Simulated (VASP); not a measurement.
Here is a VASP 6.6.1 calculation.

File INCAR:

```
SYSTEM = TmH3
  ALGO = Normal
  EDIFF = 1E-6
  ENCUT = 500
  GGA = PE
  GGA_COMPAT = .FALSE.
  ISIF = 2
  ISMEAR = 0
  LASPH = .TRUE.
  LCHARG = .TRUE.
  LELF = .TRUE.
  LMAXMIX = 6
  LREAL = .FALSE.
  LVHAR = .TRUE.
  LWAVE = .FALSE.
  NBANDS = 14
  NELM = 200
  PREC = Accurate
  SIGMA = 0.1
```

File KPOINTS:

```
k-points
0
G
  14 14 14
  0 0 0
```

File POSCAR:

```
TmH3
1.0
    3.2452852507      0.0000000000      0.0000000000
    0.0000000000      3.2452852507      0.0000000000
    0.0000000000      0.0000000000      3.2452852507
Tm H
1 3
Direct
    0.0000000000      0.0000000000      0.0000000000
    0.5000000000      0.5000000000      0.0000000000
    0.5000000000      0.0000000000      0.5000000000
    0.0000000000      0.5000000000      0.5000000000
```

Potentials or basis: VASP PAW PBE potentials, release 64 (Tm_3, H), 4f in core.

Command:

```bash
$ cat potpaw_PBE.64/Tm_3/POTCAR potpaw_PBE.64/H/POTCAR > POTCAR
$ mpirun -np 1 vasp_std > vasp.out
```

Predict the band gap on the k mesh.

zero (bands 6 and 7 overlap by 0.74 eV).

Estimate the pressure.

0.2 GPa.

Caveat: spin-orbit coupling is left out, which moves the levels of the heavy elements; the 4f electrons are frozen in the core, so they carry no moment and show no levels. Spin polarisation is off, so any magnetic state and its effect on volume and gap are missing.

Cost: the PBE single point behind this (4 atoms in its input) took 59 s (wall time) on one MPI rank of Intel Xeon 8259CL. The host was shared, so the time is rough.
